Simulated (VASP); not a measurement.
A run of VASP 6.6.1:

INCAR

```
PREC = Accurate
ENCUT = 520
EDIFF = 1E-7
ISMEAR = 0
SIGMA = 0.1
LREAL = F
LASPH = T
NELM = 80
ALGO = Normal
ISIF = 2
LWAVE = F
LCHARG = F
GGA = PE
NBANDS = 28
```

KPOINTS

```
Automatic mesh
0
Gamma
  4 4 4
```

POSCAR

```
Sc3AlP
1.0
    4.5723485200      0.0000000000      0.0000000000
    0.0000000000      4.5723485200      0.0000000000
    0.0000000000      0.0000000000      4.5723485200
Sc Al P
3 1 1
Direct
    0.5000000000      0.0000000000      0.0000000000
    0.0000000000      0.5000000000      0.0000000000
    0.0000000000      0.0000000000      0.5000000000
    0.5000000000      0.5000000000      0.5000000000
    0.0000000000      0.0000000000      0.0000000000
```

Potentials or basis: VASP PAW PBE potentials, release 64 (Sc_sv, Al, P).

The run is started by

```console
$ cat potpaw_PBE.64/Sc_sv/POTCAR potpaw_PBE.64/Al/POTCAR potpaw_PBE.64/P/POTCAR > POTCAR
$ mpirun -np 1 vasp_std > vasp.out
```

Hardware: 1 thread of AMD EPYC 7R13 Processor (Zen 3) (shared host).

Task: How long does it take, and how much memory?

Result: Wall time 40 s on 1 thread of AMD EPYC 7R13 Processor (Zen 3), on a shared host, peak memory 0.17 GiB. Counts: scf iterations 15, k points 10.
